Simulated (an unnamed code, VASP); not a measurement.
## Si7N8O2: VASP beside the unnamed code

```
CELL_PARAMETERS angstrom
5.43122 -0.38257 -0.48110
-0.42279 6.93926 0.11590
-0.49051 0.13285 5.57722
ATOMIC_POSITIONS crystal
Si 0.82424 0.46960 0.96268
Si 0.38183 0.42264 0.53064
Si 0.56536 0.05451 0.82337
Si 0.45553 0.03470 0.34008
Si 0.08241 0.85058 0.00860
Si 0.06636 0.63984 0.51350
Si 0.97160 0.21186 0.19273
N 0.97211 0.66406 0.80220
N 0.49184 0.90112 0.59751
N 0.05545 0.81288 0.29793
N 0.57802 0.32475 0.78317
N 0.25985 0.21629 0.36257
N 0.52858 0.53819 0.29122
N 0.38480 0.96581 0.03705
N 0.75098 0.54436 0.26588
O 0.89332 0.04742 0.95081
O 0.74182 0.16046 0.34088
```

Alike in both runs: task single point; functional PBE; k mesh 4 × 4 × 4; occupations gaussian, width 0.02 eV; no spin polarisation.

|  | VASP | unnamed code |
| --- | --- | --- |
| version | VASP 6.6.1 | unnamed code |
| potentials or method | VASP PAW PBE potentials, release 64 (Si, N, O) | scalar-relativistic, plane waves, PAW |
| plane-wave cutoff (eV) | 520 | 420 |
| valence electrons in the cell | 80 | 80 |

|  | VASP | unnamed code | unnamed code less VASP |
| --- | --- | --- | --- |
| gap on the k mesh at the Fermi level (eV) | 1.30 | 1.30 | 0.000 |
| least direct gap on the mesh (eV) | 1.30 | 1.30 | 0.000 |
| rms of the force components (eV/Å) | 0.042 | 0.011 | -0.0314 |

Atom by atom the forces differ by 0.044 eV/Å (rms over components).

Noted on VASP's run: the standard files for N, O and F lose accuracy on very short bonds.

How long it took:

|  | VASP | unnamed code |
| --- | --- | --- |
| wall time | not given | 49 s |
| run on | 1 core | 2 threads |
| processor | virtual AMD Turin | Intel Xeon at 2.5 GHz (Skylake/Cascade Lake) |
| launch command | `mpirun -np 1 vasp_std > vasp.out` | `dft run input.yaml --threads 2 --pin off --max-ram 5120MiB --backend cpu --events-out ev --progress --plain --runs-dir out` |

Each run was timed once on a shared host, so it is rough. A time includes anything else that the run computed. The unnamed code was a development build. These times show the scale of the cost.
